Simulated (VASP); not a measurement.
# ZrGa3 (I4/mmm) in VASP: notebook

Runs on ZrGa3. Level: LDA. Tasks: single point.

Program: VASP 6.6.1. These are calculated values, not measurements. Logs are shortened: lines on timing, memory, paths and dates and some standing lists are left out, and cuts for length are marked.

## Step 1: The cell of the first run

It takes space group I4/mmm (No. 139, tetragonal). The conventional cell has a = 3.958 Å, b = 3.958 Å, c = 8.700 Å, α = 90.00°, β = 90.00°, γ = 90.00°. Within 3.7 Å of Zr (site symmetry 4/mmm) lie 12 Ga at 2.80 to 2.94 Å. Within 3.7 Å of Ga (site symmetry 4/mmm) lie 4 Zr at 2.80 Å and 8 Ga at 2.94 Å. Ga (site symmetry -4m2) has 8 Ga at 2.80 to 2.94 Å and 4 Zr at 2.94 Å within 3.7 Å.

## Step 2: Single point, LDA (17.03 Å³/atom)

INCAR

```
PREC = Accurate
ENCUT = 520
EDIFF = 1E-6
ISMEAR = -1
SIGMA = 0.03
LREAL = F
LASPH = T
NELM = 100
ALGO = Normal
ISIF = 2
LWAVE = F
LCHARG = F
GGA = CA
NBANDS = 34
```

KPOINTS

```
regular mesh
0
Gamma
  12 12 12
```

POSCAR

```
ZrGa3
1.0
   -1.9788594822      1.9788594822      4.3499029010
    1.9788594822     -1.9788594822      4.3499029010
    1.9788594822      1.9788594822     -4.3499029010
Zr Ga
1 3
Direct
    0.0000000000      0.0000000000      0.0000000000
    0.5000000000      0.5000000000      0.0000000000
    0.7500000000      0.2500000000      0.5000000000
    0.2500000000      0.7500000000      0.5000000000
```

Potentials or basis: VASP PAW LDA potentials, release 64 (Zr_sv, Ga_d).

Launch:

```sh
$ cat potpaw_LDA.64/Zr_sv/POTCAR potpaw_LDA.64/Ga_d/POTCAR > POTCAR
$ mpirun -np 1 vasp_std > vasp.out
```

OUTCAR:

```text
PREC = Accurate
   ENCUT = 520
   EDIFF = 1E-6
   ISMEAR = -1
   LREAL = F
   LASPH = T
   NELM = 100
   ISIF = 2
   GGA = CA

 ion  position               nearest neighbor table
   1  0.000  0.000  0.000-   2 2.80   2 2.80   2 2.80   2 2.80   4 2.94   3 2.94   4 2.94   4 2.94
                             3 2.94   3 2.94   4 2.94   3 2.94
   2  0.500  0.500  0.000-   1 2.80   1 2.80   1 2.80   1 2.80
   3  0.750  0.250  0.500-   4 2.80   4 2.80   4 2.80   4 2.80   1 2.94   1 2.94   1 2.94   1 2.94

   4  0.250  0.750  0.500-   3 2.80   3 2.80   3 2.80   3 2.80   1 2.94   1 2.94   1 2.94   1 2.94

  LATTYP: Found a body centered tetragonal cell.
 ALAT       =     3.9577189644
 C/A-ratio  =     2.1981868547

  Lattice vectors:

 A1 = (  -1.9788594822,   1.9788594822,   4.3499029010)
 A2 = (   1.9788594822,  -1.9788594822,   4.3499029010)
 A3 = (   1.9788594822,   1.9788594822,  -4.3499029010)

Analysis of symmetry for initial positions (statically):
=====================================================================
 Subroutine PRICEL returns:
 Original cell was already a primitive cell.

 Routine SETGRP: Setting up the symmetry group for a
 body centered tetragonal supercell.

 Subroutine GETGRP returns: Found 16 space group operations
 (whereof 16 operations were pure point group operations)
 out of a pool of 16 trial point group operations.

The static configuration has the point symmetry D_4h.

Analysis of symmetry for dynamics (positions and initial velocities):
=====================================================================
 Subroutine PRICEL returns:
 Original cell was already a primitive cell.

 Routine SETGRP: Setting up the symmetry group for a
 body centered tetragonal supercell.

 Subroutine GETGRP returns: Found 16 space group operations
 (whereof 16 operations were pure point group operations)
 out of a pool of 16 trial point group operations.

The dynamic configuration has the point symmetry D_4h.

 Subroutine INISYM returns: Found 16 space group operations
 (whereof 16 operations are pure point group operations),
 and found     1 'primitive' translations

----------------------------------------------------------------------------------------

                                     Primitive cell

  volume of cell :      68.1349

  direct lattice vectors                    reciprocal lattice vectors
    -1.978859482  1.978859482  4.349902901     0.000000000  0.252670796  0.114945094
     1.978859482 -1.978859482  4.349902901     0.252670796  0.000000000  0.114945094
     1.978859482  1.978859482 -4.349902901     0.252670796  0.252670796  0.000000000

  length of vectors
     5.172371308  5.172371308  5.172371308     0.277587654  0.277587654  0.357330466

  position of ions in fractional coordinates (direct lattice)
     0.000000000  0.000000000  0.000000000
     0.500000000  0.500000000  0.000000000
     0.750000000  0.250000000  0.500000000
     0.250000000  0.750000000  0.500000000

  ion indices of the primitive-cell ions
   primitive index   ion index
                 1           1
                 2           2
                 3           3
                 4           4

----------------------------------------------------------------------------------------

 KPOINTS: regular mesh

Automatic generation of k-mesh.
 Grid dimensions read from file:
 generate k-points for:   12   12   12

 Generating k-lattice:

  Cartesian coordinates                     Fractional coordinates (reciprocal lattice)
     0.000000000  0.021055900  0.009578758     0.083333333 -0.000000000  0.000000000
     0.021055900  0.000000000  0.009578758    -0.000000000  0.083333333  0.000000000
     0.021055900  0.021055900  0.000000000     0.000000000  0.000000000  0.083333333

  Length of vectors
     0.023132305  0.023132305  0.029777539

  Shift w.r.t. Gamma in fractional coordinates (k-lattice)
     0.000000000  0.000000000  0.000000000

 Subroutine IBZKPT returns following result:
 ===========================================

 Found    163 irreducible k-points:

 Following reciprocal coordinates:
            Coordinates               Weight
  0.000000  0.000000  0.000000      1.000000
  0.083333  0.000000 -0.000000      8.000000
  0.166667  0.000000  0.000000      8.000000
  0.250000 -0.000000  0.000000      8.000000
  0.333333  0.000000 -0.000000      8.000000
  0.416667  0.000000 -0.000000      8.000000
[... 16 lines left out ...]
  0.500000  0.166667 -0.000000     16.000000
 -0.416667  0.166667  0.000000     16.000000
 [... further k-points ...]
   k-points           NKPTS =    163   k-points in BZ     NKDIM =    163   number of bands    NBANDS=     34
   number of dos      NEDOS =    301   number of ions     NIONS =      4
   total plane-waves  NPLWV =  64000
   dimension x,y,z NGX =    40 NGY =   40 NGZ =   40
   dimension x,y,z NGXF=    80 NGYF=   80 NGZF=   80
   ions per type =               1   3
   NGX,Y,Z   is equivalent  to a cutoff of  12.86, 12.86, 12.86 a.u.
   NGXF,Y,Z  is equivalent  to a cutoff of  25.71, 25.71, 25.71 a.u.
 SYSTEM =  unknown system
   PREC   = accura    normal or accurate (medium, high low for compatibility)
   ISTART =      0    job   : 0-new  1-cont  2-samecut
   ICHARG =      2    charge: 1-file 2-atom 10-const
   ISPIN  =      1    spin polarized calculation?
   LNONCOLLINEAR =      F non collinear calculations
   LSORBIT =      F    spin-orbit coupling
   LASPH  =      T    aspherical Exc in radial PAW
   ENCUT  =  520.0 eV  38.22 Ry    6.18 a.u.   9.62  9.62  9.62*2*pi/ulx,y,z
   NELM   =    100;   NELMIN=  2; NELMDL= -5     # of ELM steps
   EDIFF  = 0.1E-05   stopping-criterion for ELM
   LREAL  =      F    real-space projection
   EDIFFG = 0.1E-04   stopping-criterion for IOM
   NSW    =      0    number of steps for IOM
   IBRION =     -1    ionic relax: 0-MD 1-quasi-New 2-CG
   NFREE  =      0    steps in history (QN), initial steepest desc. (CG)
   ISIF   =      2    stress and relaxation
   ISYM   =      2    0-nonsym 1-usesym 2-fastsym
   POTIM  = 0.5000    time-step for ionic-motion
   TEBEG  =    0.0;   TEEND  =   0.0 temperature during run
   PSTRESS=    0.0 pullay stress
   NELECT =      51.0000    total number of electrons
   NUPDOWN=      -1.0000    fix difference up-down
   EMIN   =  10.00;   EMAX   =-10.00  energy-range for DOS
   EFERMI =   0.00;   METHOD = LEGACY
   ISMEAR =    -1;   SIGMA  =   0.03  broadening in eV -4-tet -1-fermi 0-gaus
   EFERMI_NEDOS =   21; number of points for ismear=-14 and -15
   IALGO  =     38    algorithm
   IMIX   =      4    mixing-type and parameters
     AMIX     =   0.40;   BMIX     =  1.00
     AMIX_MAG =   1.60;   BMIX_MAG =  1.00
  volume/ion in A,a.u.               =      17.03       114.95
  Fermi-wavevector in a.u.,A,eV,Ry     =   1.486421  2.808928 30.061343  2.209446
  Thomas-Fermi vector in A             =   2.599709
   LORBIT       =      0    0 simple, 1 ext, 2 COOP (PROOUT), +10 PAW based schemes
   GGA     = CA    functional components
   LHFCALC =     F    Hartree Fock is set to
   AEXX    =    0.0000 exact exchange contribution
   IVDW    =     0    specifies the selected vdW correction
   LEPSILON=     F    determine dielectric tensor
   LRPA    =     F    only Hartree local field effects (RPA)
 non-spin polarized calculation
  energy-cutoff  :      520.00
  volume of cell :       68.13
 maximum number of plane-waves:      1860
   NGX = 19   NGY = 19   NGZ = 19

 number of electron      50.9999993 magnetization

 Free energy of the ion-electron system (eV)
  ---------------------------------------------------
  ext. energy  EPLUGINS =         0.00000000
  ---------------------------------------------------
  free energy    TOTEN  =       -22.17338366 eV

  energy without entropy =      -22.16967972  energy(sigma->0) =      -22.17153169

 E-fermi :   7.6306     XC(G=0): -12.1388

 val. band max:        7.6298046987   @ k =  -0.3333  -0.3333   0.3333
 cond. band min:       7.6420751580   @ k =  -0.3333  -0.4167   0.0833
 fundamental gap:      0.0122704593
 Fermi energy:         7.6306003657

 k-point     1 :       0.0000    0.0000    0.0000
  band No.  band energies     occupation
      1     -40.6460      2.00000
      2     -18.9007      2.00000
      3     -18.9007      2.00000
      4     -18.8433      2.00000
      5      -7.2631      2.00000
      6      -7.1751      2.00000
[... 26 lines left out ...]
     33      12.8790      0.00000
     34      14.1218      0.00000

 k-point     2 :       0.0833    0.0000   -0.0000
  band No.  band energies     occupation
      1     -40.6458      2.00000
      2     -18.9070      2.00000
      3     -18.9006      2.00000
      4     -18.8432      2.00000
      5      -7.2545      2.00000
      6      -7.1724      2.00000
[... 26 lines left out ...]
     33      13.3268      0.00000
     34      14.5064      0.00000

 k-point     3 :       0.1667    0.0000    0.0000
  band No.  band energies     occupation
      1     -40.6450      2.00000
      2     -18.9243      2.00000
      3     -18.9001      2.00000
      4     -18.8429      2.00000
      5      -7.2295      2.00000
      6      -7.1674      2.00000
[... 26 lines left out ...]
     33      13.7480      0.00000
     34      15.1581      0.00000

 k-point     4 :       0.2500   -0.0000    0.0000
  band No.  band energies     occupation
      1     -40.6440      2.00000
      2     -18.9477      2.00000
      3     -18.8996      2.00000
      4     -18.8426      2.00000
      5      -7.1904      2.00000
      6      -7.1641      2.00000
[... 26 lines left out ...]
     33      13.8565      0.00000
     34      14.5359      0.00000

 k-point     5 :       0.3333    0.0000   -0.0000
  band No.  band energies     occupation
      1     -40.6430      2.00000
      2     -18.9710      2.00000
      3     -18.8990      2.00000
      4     -18.8422      2.00000
      5      -7.1594      2.00000
      6      -7.1490      2.00000
[... 621 lines left out ...]
 k-point    22 :       0.4167    0.1667   -0.0000
  band No.  band energies     occupation
      1     -40.6414      2.00000
      2     -18.9836      2.00000
      3     -18.9183      2.00000
      4     -18.8405      2.00000
      5      -7.1599      2.00000
      6      -7.1440      2.00000
[... 26 lines left out ...]
     33      14.5777      0.00000
     34      15.1800      0.00000

 k-point    23 :       0.5000    0.1667   -0.0000
  band No.  band energies     occupation
      1     -40.6412      2.00000
      2     -18.9895      2.00000
      3     -18.9179      2.00000
      4     -18.8394      2.00000
      5      -7.1496      2.00000
      6      -7.1411      2.00000
[... 26 lines left out ...]
     33      14.2030      0.00000
     34      15.1672      0.00000

 k-point    24 :      -0.4167    0.1667    0.0000
  band No.  band energies     occupation
      1     -40.6414      2.00000
      2     -18.9837      2.00000
      3     -18.9182      2.00000
      4     -18.8388      2.00000
      5      -7.1494      2.00000
      6      -7.1375      2.00000
[... 26 lines left out ...]
     33      14.4298      0.00000
     34      15.0685      0.00000

 [... further k-points ...]

------------------------ aborting loop because EDIFF is reached ----------------------------------------

  FORCE on cell =-STRESS in cart. coord.  units (eV):
  Direction    XX          YY          ZZ          XY          YZ          ZX
  --------------------------------------------------------------------------------------
  -------------------------------------------------------------------------------------
  Total       -3.1267106     -3.1267106      0.9809605      0.0000000      0.0000000     -0.0000000
  in kB      -73.5239458    -73.5239458     23.0670817      0.0000000      0.0000000     -0.0000000
  external PRESSURE =     -41.3269366 kB  Pullay stress =       0.0000000 kB

 VOLUME and BASIS-vectors are now :
 -----------------------------------------------------------------------------
  energy-cutoff  :      520.00
  volume of cell :       68.13
      direct lattice vectors                 reciprocal lattice vectors
    -1.978859482  1.978859482  4.349902901     0.000000000  0.252670796  0.114945094
     1.978859482 -1.978859482  4.349902901     0.252670796  0.000000000  0.114945094
     1.978859482  1.978859482 -4.349902901     0.252670796  0.252670796  0.000000000

 POSITION                                       TOTAL-FORCE (eV/Angst)
 -----------------------------------------------------------------------------------
      0.00000      0.00000      0.00000         0.000000      0.000000      0.000000
      0.00000      0.00000      4.34990         0.000000      0.000000      0.000000
     -0.00000      1.97886      2.17495        -0.000000      0.000000     -0.000000
      1.97886     -0.00000      2.17495         0.000000     -0.000000      0.000000
 -----------------------------------------------------------------------------------
    total drift:                               -0.000000     -0.000000      0.000000

  FREE ENERGIE OF THE ION-ELECTRON SYSTEM (eV)
  ---------------------------------------------------
  free  energy   TOTEN  =       -22.1733836609 eV

  energy  without entropy=      -22.1696797158  energy(sigma->0) =      -22.17153169
```

Run time: 6.8 min. Hardware: 1 thread of Intel Xeon Platinum 8488C (Sapphire Rapids), shared host; peak memory 0.43 GiB.

What came out:

| Quantity | Value |
| --- | --- |
| Free energy | -22.1734 eV |
| Pressure | -4.1 GPa |
| Band gap on the k mesh | zero (an odd number of electrons rules out a gap without spin polarisation) |

Stress tensor (GPa, compression positive):
```
-7.35  0.00  0.00
 0.00 -7.35  0.00
 0.00  0.00  2.31
```

Levels at points of the mesh, in eV from the Fermi level:
```csv
k point,band 23,band 24,band 25,band 26,band 27,band 28,band 29,band 30
"(0.00, 0.00, 0.00)",-1.64,-1.58,-1.58,-0.60,1.68,2.03,2.03,4.13
"(0.50, 0.00, 0.00)",-3.68,-1.55,-0.22,0.61,2.38,2.51,2.54,3.53
"(0.50, 0.50, 0.00)",-3.56,-2.34,-2.32,-1.22,2.73,2.77,2.95,3.91
"(0.50, 0.50, 0.50)",-1.09,-1.09,0.08,1.29,1.29,1.75,3.57,4.77
```

Caveat: the stress differs along the axes, from -7 to 2 GPa.

## Step 3: Single point, LDA (zz strain of -1 %)

INCAR

```
  ALGO = Normal
  EDIFF = 1E-6
  ENCUT = 520
  GGA = CA
  ISIF = 2
  ISMEAR = -1
  LASPH = True
  LCHARG = False
  LREAL = False
  LWAVE = False
  NBANDS = 34
  NELM = 80
  PREC = Accurate
  SIGMA = 0.03
```

KPOINTS

```
k-points
0
Gamma
  12 12 12
```

POSCAR

```
ZrGa3
1.0
   -1.9855000000      1.9855000000      4.3208550000
    1.9855000000     -1.9855000000      4.3208550000
    1.9855000000      1.9855000000     -4.3208550000
Zr Ga
1 3
Direct
    0.0000000000      0.0000000000      0.0000000000
    0.5000000000      0.5000000000      0.0000000000
    0.7500000000      0.2500000000      0.5000000000
    0.2500000000      0.7500000000      0.5000000000
```

Potentials or basis: VASP PAW LDA potentials, release 64 (Zr_sv, Ga_d).

Launch:

```sh
$ cat potpaw_LDA.64/Zr_sv/POTCAR potpaw_LDA.64/Ga_d/POTCAR > POTCAR
$ mpirun -np 1 vasp_std > vasp.out
```

It took 6.8 min on 1 thread of Intel Xeon Platinum 8488C (Sapphire Rapids), shared host; peak memory 0.43 GiB.

It converged, with:

```
Free energy            : -22.1439 eV
Pressure               : -4.1 GPa
Band gap on the k mesh : zero (an odd number of electrons rules out a gap without spin polarisation)
```

Stress tensor (GPa, compression positive):
```
-7.73  0.00  0.00
 0.00 -7.73  0.00
 0.00  0.00  3.27
```

Levels at points of the mesh, in eV from the Fermi level:
| k point | band 22 | band 23 | band 24 | band 25 | band 26 | band 27 | band 28 | band 29 | band 30 | band 31 |
| --- | --- | --- | --- | --- | --- | --- | --- | --- | --- | --- |
| (0.00, 0.00, 0.00) | -2.29 | -1.67 | -1.62 | -1.62 | -0.66 | 1.65 | 1.98 | 1.98 | 4.11 | 4.53 |
| (0.50, 0.00, 0.00) | -3.76 | -3.64 | -1.58 | -0.19 | 0.58 | 2.33 | 2.47 | 2.49 | 3.51 | 4.37 |
| (0.50, 0.50, 0.00) | -5.62 | -3.56 | -2.36 | -2.28 | -1.21 | 2.73 | 2.80 | 2.90 | 3.98 | 4.32 |
| (0.50, 0.50, 0.50) | -2.97 | -1.14 | -1.14 | 0.11 | 1.27 | 1.27 | 1.72 | 3.60 | 4.70 | 4.78 |

Caveat: the cell differs from its parent crystal (zz strain of -1 %); the stress differs along the axes, from -8 to 3 GPa.

## Step 4: Single point, LDA (17.38 Å³/atom)

This run uses another cell than the first one, of 17.38 Å³/atom.

INCAR

```
PREC     = Accurate       # precision mode
ENCUT    = 520            # plane-wave cutoff, eV
EDIFF    = 1E-6           # SCF threshold, eV
ISMEAR   = -1             # smearing method
SIGMA    = 0.03           # smearing width, eV
LREAL    = False          # projectors in reciprocal space
LASPH    = True           # aspherical terms in the spheres
NELM     = 60             # most SCF steps
ALGO     = Normal         # electronic algorithm
ISIF     = 2              # what is computed and relaxed
LWAVE    = False          # write WAVECAR
LCHARG   = False          # write CHGCAR
GGA      = CA             # functional
NBANDS   = 34             # bands
```

KPOINTS

```
regular mesh
0
Gamma
  12 12 12
```

POSCAR

```
ZrGa3
1.0
   -1.9920963940      1.9920963940      4.3790001065
    1.9920963940     -1.9920963940      4.3790001065
    1.9920963940      1.9920963940     -4.3790001065
Zr Ga
1 3
Direct
    0.0000000000      0.0000000000      0.0000000000
    0.5000000000      0.5000000000      0.0000000000
    0.7500000000      0.2500000000      0.5000000000
    0.2500000000      0.7500000000      0.5000000000
```

Launch:

```sh
$ cat potpaw_LDA.64/Zr_sv/POTCAR potpaw_LDA.64/Ga_d/POTCAR > POTCAR
$ mpirun -np 1 vasp_std > vasp.out
```

It took 6.6 min on 1 thread of Intel Xeon 8481C, shared host; peak memory 0.44 GiB.

The run converged. Its results:

| Quantity | Value |
| --- | --- |
| Free energy | -22.1298 eV |
| Pressure | -6.0 GPa |
| Band gap on the k mesh | zero (an odd number of electrons rules out a gap without spin polarisation) |

Stress tensor (GPa, compression positive):
```
-9.11  0.00  0.00
 0.00 -9.11  0.00
 0.00  0.00  0.23
```

Levels at points of the mesh, in eV from the Fermi level:
```
           k point  band 23  band 24  band 25  band 26  band 27  band 28  band 29  band 30
(0.00, 0.00, 0.00)    -1.60    -1.55    -1.55    -0.69     1.64     1.99     1.99     4.08
(0.50, 0.00, 0.00)    -3.69    -1.51    -0.21     0.60     2.31     2.46     2.48     3.46
(0.50, 0.50, 0.00)    -3.49    -2.32    -2.30    -1.19     2.65     2.70     2.86     3.85
(0.50, 0.50, 0.50)    -1.07    -1.07     0.07     1.26     1.26     1.70     3.41     4.66
```

Caveat: the stress differs along the axes, from -9 to 0 GPa.

## Step 5: Overview

```tsv
cell	gap on the mesh (eV)	pressure (GPa)
a = 5.172 Å, angles 135.0, 135.0, 65.5°, 4 atoms	none	-4.1
a = 5.153 Å, angles 134.7, 134.7, 66.0°, 4 atoms	none	-4.1
a = 5.207 Å, angles 135.0, 135.0, 65.5°, 4 atoms	none	-6.0
```

Alike in all rows: task single point; level LDA; potentials or basis VASP PAW LDA potentials, release 64 (Zr_sv, Ga_d); no spin polarisation; k mesh 12 × 12 × 12; cutoff (eV) 520; smearing fermi-dirac 0.03 eV.

Caveats: the stress differs along the axes, from -7 to 2 GPa (at least some runs); the stress differs along the axes, from -8 to 3 GPa (at least some runs); the stress differs along the axes, from -9 to 0 GPa (at least some runs).

Total energies depend on the potentials used, so only differences within one code and one set of settings carry meaning.
